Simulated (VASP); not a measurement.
# Te (Pmma) in VASP: single point with PBE

Aim: the single point of Te with PBE.

All numbers are computed with VASP 6.6.1; they aren't measurements. Logs are shortened: lines on timing, memory, paths and dates and some standing lists are left out, and cuts for length are marked.

**1. The cell of the first run**

Symmetry: Pmma, No. 51, orthorhombic system. Conventional cell: a = 9.398 Å, b = 3.153 Å, c = 4.502 Å, α = 90.00°, β = 90.00°, γ = 90.00°. Te (site symmetry mm2) has 6 Te at 3.15 to 3.34 Å within 4.1 Å. Within 4.1 Å of Te (site symmetry 2/m) lie 6 Te at 3.15 to 3.34 Å.

**2. Single point, PBE (strained)**

INCAR

```
PREC = Accurate
ENCUT = 520
EDIFF = 1E-6
ISMEAR = 0
SIGMA = 0.1
LREAL = False
LASPH = True
NELM = 100
ALGO = Normal
ISIF = 2
LWAVE = False
LCHARG = False
GGA = PE
NBANDS = 20
```

KPOINTS

```
Automatic mesh
0
Gamma
  6 14 10
```

POSCAR

```
Te
1.0
    9.3982962078      0.0000000000      0.0000000000
    0.0000000000      3.1526429482      0.0000000000
    0.0000000000      0.0000000000      4.5024109051
Te
4
Direct
    0.7500000000      0.5000000000      0.4730240170
    0.2500000000      0.5000000000      0.5269759830
    0.0000000000      0.5000000000      0.0000000000
    0.5000000000      0.5000000000      0.0000000000
```

Potentials or basis: VASP PAW PBE potentials, release 64 (Te).

Run with:

```sh
cat potpaw_PBE.64/Te/POTCAR > POTCAR
mpirun -np 1 vasp_std > vasp.out
```

OUTCAR:

```text
PREC = Accurate
   ENCUT = 520
   EDIFF = 1E-6
   ISMEAR = 0
   LREAL = False
   LASPH = True
   NELM = 100
   ISIF = 2
   GGA = PE

 ion  position               nearest neighbor table
   1  0.750  0.500  0.473-   3 3.17   4 3.17   3 3.34   4 3.34
   2  0.250  0.500  0.527-   3 3.17   4 3.17   3 3.34   4 3.34
   3  0.000  0.500  0.000-   1 3.17   2 3.17   2 3.34   1 3.34
   4  0.500  0.500  0.000-   1 3.17   2 3.17   2 3.34   1 3.34

  LATTYP: Found a simple orthorhombic cell.
 ALAT       =     3.1526429482
 B/A-ratio  =     1.4281385425
 C/A-ratio  =     2.9810848746

  Lattice vectors:

 A1 = (   0.0000000000,   3.1526429482,   0.0000000000)
 A2 = (   0.0000000000,   0.0000000000,   4.5024109051)
 A3 = (   9.3982962078,   0.0000000000,   0.0000000000)

Analysis of symmetry for initial positions (statically):
=====================================================================
 Subroutine PRICEL returns:
 Original cell was already a primitive cell.

 Routine SETGRP: Setting up the symmetry group for a
 simple orthorhombic supercell.

 Subroutine GETGRP returns: Found  8 space group operations
 (whereof  4 operations were pure point group operations)
 out of a pool of  8 trial point group operations.

The static configuration has the point symmetry C_2h.
 The point group associated with its full space group is D_2h.

Analysis of symmetry for dynamics (positions and initial velocities):
=====================================================================
 Subroutine PRICEL returns:
 Original cell was already a primitive cell.

 Routine SETGRP: Setting up the symmetry group for a
 simple orthorhombic supercell.

 Subroutine GETGRP returns: Found  8 space group operations
 (whereof  4 operations were pure point group operations)
 out of a pool of  8 trial point group operations.

The dynamic configuration has the point symmetry C_2h.
 The point group associated with its full space group is D_2h.

 Subroutine INISYM returns: Found  8 space group operations
 (whereof  4 operations are pure point group operations),
 and found     1 'primitive' translations

----------------------------------------------------------------------------------------

                                     Primitive cell

  volume of cell :     133.4041

  direct lattice vectors                    reciprocal lattice vectors
     9.398296208  0.000000000  0.000000000     0.106402265  0.000000000  0.000000000
     0.000000000  3.152642948  0.000000000     0.000000000  0.317194182  0.000000000
     0.000000000  0.000000000  4.502410905     0.000000000  0.000000000  0.222103229

  length of vectors
     9.398296208  3.152642948  4.502410905     0.106402265  0.317194182  0.222103229

  position of ions in fractional coordinates (direct lattice)
     0.750000000  0.500000000  0.473024017
     0.250000000  0.500000000  0.526975983
     0.000000000  0.500000000  0.000000000
     0.500000000  0.500000000  0.000000000

  ion indices of the primitive-cell ions
   primitive index   ion index
                 1           1
                 2           2
                 3           3
                 4           4

----------------------------------------------------------------------------------------

 KPOINTS: Automatic mesh

Automatic generation of k-mesh.
 Grid dimensions read from file:
 generate k-points for:    6   14   10

 Generating k-lattice:

  Cartesian coordinates                     Fractional coordinates (reciprocal lattice)
     0.017733711  0.000000000  0.000000000     0.166666667  0.000000000  0.000000000
     0.000000000  0.022656727  0.000000000     0.000000000  0.071428571  0.000000000
     0.000000000  0.000000000  0.022210323     0.000000000  0.000000000  0.100000000

  Length of vectors
     0.017733711  0.022656727  0.022210323

  Shift w.r.t. Gamma in fractional coordinates (k-lattice)
     0.000000000  0.000000000  0.000000000

 Subroutine IBZKPT returns following result:
 ===========================================

 Found    192 irreducible k-points:

 Following reciprocal coordinates:
            Coordinates               Weight
  0.000000  0.000000  0.000000      1.000000
  0.166667  0.000000  0.000000      2.000000
  0.333333  0.000000  0.000000      2.000000
  0.500000  0.000000  0.000000      1.000000
  0.000000  0.071429  0.000000      2.000000
  0.166667  0.071429  0.000000      4.000000
[... 16 lines left out ...]
  0.333333  0.357143  0.000000      4.000000
  0.500000  0.357143  0.000000      2.000000
 [... further k-points ...]
   k-points           NKPTS =    192   k-points in BZ     NKDIM =    192   number of bands    NBANDS=     20
   number of dos      NEDOS =    301   number of ions     NIONS =      4
   total plane-waves  NPLWV =  60480
   dimension x,y,z NGX =    70 NGY =   24 NGZ =   36
   dimension x,y,z NGXF=   140 NGYF=   48 NGZF=   72
   ions per type =               4
   NGX,Y,Z   is equivalent  to a cutoff of  12.38, 12.66, 13.29 a.u.
   NGXF,Y,Z  is equivalent  to a cutoff of  24.76, 25.31, 26.59 a.u.
 SYSTEM =  unknown system
   PREC   = accura    normal or accurate (medium, high low for compatibility)
   ISTART =      0    job   : 0-new  1-cont  2-samecut
   ICHARG =      2    charge: 1-file 2-atom 10-const
   ISPIN  =      1    spin polarized calculation?
   LNONCOLLINEAR =      F non collinear calculations
   LSORBIT =      F    spin-orbit coupling
   LASPH  =      T    aspherical Exc in radial PAW
   ENCUT  =  520.0 eV  38.22 Ry    6.18 a.u.  17.47  5.86  8.37*2*pi/ulx,y,z
   NELM   =    100;   NELMIN=  2; NELMDL= -5     # of ELM steps
   EDIFF  = 0.1E-05   stopping-criterion for ELM
   LREAL  =      F    real-space projection
   EDIFFG = 0.1E-04   stopping-criterion for IOM
   NSW    =      0    number of steps for IOM
   IBRION =     -1    ionic relax: 0-MD 1-quasi-New 2-CG
   NFREE  =      0    steps in history (QN), initial steepest desc. (CG)
   ISIF   =      2    stress and relaxation
   ISYM   =      2    0-nonsym 1-usesym 2-fastsym
   POTIM  = 0.5000    time-step for ionic-motion
   TEBEG  =    0.0;   TEEND  =   0.0 temperature during run
   PSTRESS=    0.0 pullay stress
   NELECT =      24.0000    total number of electrons
   NUPDOWN=      -1.0000    fix difference up-down
   EMIN   =  10.00;   EMAX   =-10.00  energy-range for DOS
   EFERMI =   0.00;   METHOD = LEGACY
   ISMEAR =     0;   SIGMA  =   0.10  broadening in eV -4-tet -1-fermi 0-gaus
   EFERMI_NEDOS =   21; number of points for ismear=-14 and -15
   IALGO  =     38    algorithm
   IMIX   =      4    mixing-type and parameters
     AMIX     =   0.40;   BMIX     =  1.00
     AMIX_MAG =   1.60;   BMIX_MAG =  1.00
  volume/ion in A,a.u.               =      33.35       225.06
  Fermi-wavevector in a.u.,A,eV,Ry     =   0.924178  1.746443 11.620800  0.854105
  Thomas-Fermi vector in A             =   2.049895
   LORBIT       =      0    0 simple, 1 ext, 2 COOP (PROOUT), +10 PAW based schemes
   GGA     = PE    functional components
   LHFCALC =     F    Hartree Fock is set to
   AEXX    =    0.0000 exact exchange contribution
   IVDW    =     0    specifies the selected vdW correction
   LEPSILON=     F    determine dielectric tensor
   LRPA    =     F    only Hartree local field effects (RPA)
 non-spin polarized calculation
 Gauss-broadening in eV      SIGMA  =   0.10
  energy-cutoff  :      520.00
  volume of cell :      133.40
 maximum number of plane-waves:      3626
 NGX is ok and might be reduce to    70

 number of electron      23.9999999 magnetization

 Free energy of the ion-electron system (eV)
  ---------------------------------------------------
  ext. energy  EPLUGINS =         0.00000000
  ---------------------------------------------------
  free energy    TOTEN  =       -12.39063975 eV

  energy without entropy =      -12.37975998  energy(sigma->0) =      -12.38519986

 E-fermi :   6.1658     XC(G=0):  -9.1922

 val. band max:        6.1634488167   @ k =   0.5000   0.3571   0.3000
 cond. band min:       6.1692220494   @ k =   0.3333   0.1429   0.3000
 fundamental gap:      0.0057732327
 Fermi energy:         6.1657603375

 k-point     1 :       0.0000    0.0000    0.0000
  band No.  band energies     occupation
      1      -7.3006      2.00000
      2      -6.0575      2.00000
      3      -6.0516      2.00000
      4      -4.1636      2.00000
      5       1.6327      2.00000
      6       2.0844      2.00000
[... 12 lines left out ...]
     19      12.0924      0.00000
     20      12.8339      0.00000

 k-point     2 :       0.1667    0.0000    0.0000
  band No.  band energies     occupation
      1      -7.2637      2.00000
      2      -6.4152      2.00000
      3      -5.6564      2.00000
      4      -4.2508      2.00000
      5       1.7098      2.00000
      6       2.1240      2.00000
[... 12 lines left out ...]
     19      12.3491      0.00000
     20      12.3670      0.00000

 k-point     3 :       0.3333    0.0000    0.0000
  band No.  band energies     occupation
      1      -7.1536      2.00000
      2      -6.7243      2.00000
      3      -5.2413      2.00000
      4      -4.4920      2.00000
      5       1.9206      2.00000
      6       2.2214      2.00000
[... 12 lines left out ...]
     19      12.8306      0.00000
     20      13.0310      0.00000

 k-point     4 :       0.5000    0.0000    0.0000
  band No.  band energies     occupation
      1      -6.9725      2.00000
      2      -6.9725      2.00000
      3      -4.8393      2.00000
      4      -4.8393      2.00000
      5       2.1845      2.00000
      6       2.1845      2.00000
[... 12 lines left out ...]
     19      13.0981      0.00000
     20      13.0981      0.00000

 k-point     5 :       0.0000    0.0714    0.0000
  band No.  band energies     occupation
      1      -7.2368      2.00000
      2      -5.9933      2.00000
      3      -5.9875      2.00000
      4      -4.0980      2.00000
      5       1.6916      2.00000
      6       2.1432      2.00000
[... 12 lines left out ...]
     19      12.1983      0.00000
     20      12.9225      0.00000

 k-point     6 :       0.1667    0.0714    0.0000
  band No.  band energies     occupation
      1      -7.1999      2.00000
      2      -6.3512      2.00000
      3      -5.5921      2.00000
      4      -4.1853      2.00000
      5       1.7688      2.00000
      6       2.1828      2.00000
[... 12 lines left out ...]
     19      12.4301      0.00000
     20      12.4748      0.00000

 k-point     7 :       0.3333    0.0714    0.0000
  band No.  band energies     occupation
      1      -7.0898      2.00000
      2      -6.6604      2.00000
      3      -5.1768      2.00000
      4      -4.4268      2.00000
      5       1.9801      2.00000
      6       2.2802      2.00000
[... 12 lines left out ...]
     19      13.1073      0.00000
     20      13.1659      0.00000
[... 277 lines left out ...]
 k-point    20 :       0.5000    0.2857    0.0000
  band No.  band energies     occupation
      1      -6.0289      2.00000
      2      -6.0289      2.00000
      3      -3.8734      2.00000
      4      -3.8734      2.00000
      5       2.9093      2.00000
      6       2.9093      2.00000
[... 12 lines left out ...]
     19      12.6157      0.00000
     20      12.6157      0.00000

 k-point    21 :       0.0000    0.3571    0.0000
  band No.  band energies     occupation
      1      -5.9340      2.00000
      2      -4.6777      2.00000
      3      -4.6714      2.00000
      4      -2.7244      2.00000
      5       1.4017      2.00000
      6       2.5644      2.00000
[... 12 lines left out ...]
     19      11.8116      0.00000
     20      12.2844      0.00000

 k-point    22 :       0.1667    0.3571    0.0000
  band No.  band energies     occupation
      1      -5.8968      2.00000
      2      -5.0403      2.00000
      3      -4.2693      2.00000
      4      -2.8165      2.00000
      5       1.4372      2.00000
      6       2.2382      2.00000
[... 12 lines left out ...]
     19      11.7833      0.00000
     20      11.8955      0.00000

 k-point    23 :       0.3333    0.3571    0.0000
  band No.  band energies     occupation
      1      -5.7859      2.00000
      2      -5.3528      2.00000
      3      -3.8446      2.00000
      4      -3.0695      2.00000
      5       1.5428      2.00000
      6       1.9501      2.00000
[... 12 lines left out ...]
     19      11.4392      0.00000
     20      11.9798      0.00000

 k-point    24 :       0.5000    0.3571    0.0000
  band No.  band energies     occupation
      1      -5.6033      2.00000
      2      -5.6033      2.00000
      3      -3.4304      2.00000
      4      -3.4304      2.00000
      5       1.7155      2.00000
      6       1.7155      2.00000
[... 12 lines left out ...]
     19      11.7416      0.00000
     20      11.7416      0.00000

 [... further k-points ...]
[... 5 lines left out ...]
  --------------------------------------------------------------------------------------
  -------------------------------------------------------------------------------------
  Total       -1.3074162      0.6275396     -0.9971916      0.0000000      0.0000000      0.0000000
  in kB      -15.7020151      7.5367257    -11.9762310      0.0000000      0.0000000      0.0000000
  external PRESSURE =      -6.7138401 kB  Pullay stress =       0.0000000 kB

 VOLUME and BASIS-vectors are now :
 -----------------------------------------------------------------------------
  energy-cutoff  :      520.00
  volume of cell :      133.40
      direct lattice vectors                 reciprocal lattice vectors
     9.398296208  0.000000000  0.000000000     0.106402265  0.000000000  0.000000000
     0.000000000  3.152642948  0.000000000     0.000000000  0.317194182  0.000000000
     0.000000000  0.000000000  4.502410905     0.000000000  0.000000000  0.222103229

 POSITION                                       TOTAL-FORCE (eV/Angst)
 -----------------------------------------------------------------------------------
      7.04872      1.57632      2.12975         0.000000     -0.000000     -0.042270
      2.34957      1.57632      2.37266        -0.000000      0.000000      0.042270
      0.00000      1.57632      0.00000        -0.000000     -0.000000      0.000000
      4.69915      1.57632      0.00000        -0.000000     -0.000000      0.000000
 -----------------------------------------------------------------------------------
    total drift:                                0.000000     -0.000000      0.000000

  FREE ENERGIE OF THE ION-ELECTRON SYSTEM (eV)
  ---------------------------------------------------
  free  energy   TOTEN  =       -12.3906397491 eV

  energy  without entropy=      -12.3797599760  energy(sigma->0) =      -12.38519986
```

Wall time 3.7 min (1 thread of Intel Xeon Platinum 8488C (Sapphire Rapids), shared host); peak memory 0.5 GiB.

Results:

```yaml
Free_energy: -12.3906 eV
Pressure: -0.7 GPa
Largest_force: 0.042 eV/Å
Band_gap_on_the_k_mesh: zero (bands 12 and 13 overlap by 3.80 eV)
```

Forces on the atoms (eV/Å):
```
Te   0.000  0.000 -0.042
Te   0.000  0.000  0.042
Te   0.000  0.000  0.000
Te   0.000  0.000  0.000
```

Levels at points of the mesh, in eV from the Fermi level:
```tsv
k point	band 9	band 10	band 11	band 12	band 13	band 14	band 15	band 16
(0.00, 0.00, 0.00)	-2.34	-2.32	0.87	1.08	1.64	2.31	2.71	2.71
(0.50, 0.00, 0.00)	-0.71	-0.71	-0.15	-0.15	1.93	1.93	3.54	3.54
(0.00, 0.50, 0.00)	-2.97	-2.52	-0.81	-0.78	-0.56	-0.53	2.35	2.56
(0.50, 0.50, 0.00)	-2.36	-2.36	-1.86	-1.86	0.87	0.87	1.54	1.54
(0.00, 0.00, 0.50)	-2.58	-2.57	2.15	2.18	2.61	2.75	2.88	3.02
(0.50, 0.00, 0.50)	0.17	0.17	0.49	0.49	2.68	2.68	2.95	2.95
(0.00, 0.50, 0.50)	-4.07	-4.03	-1.03	-1.02	-0.78	-0.78	2.31	2.31
(0.50, 0.50, 0.50)	-3.28	-3.28	-3.03	-3.03	1.76	1.76	2.10	2.10
```

Caveat: the cell differs from its parent crystal (strained); spin-orbit coupling is left out, which moves the levels of the heavy elements.
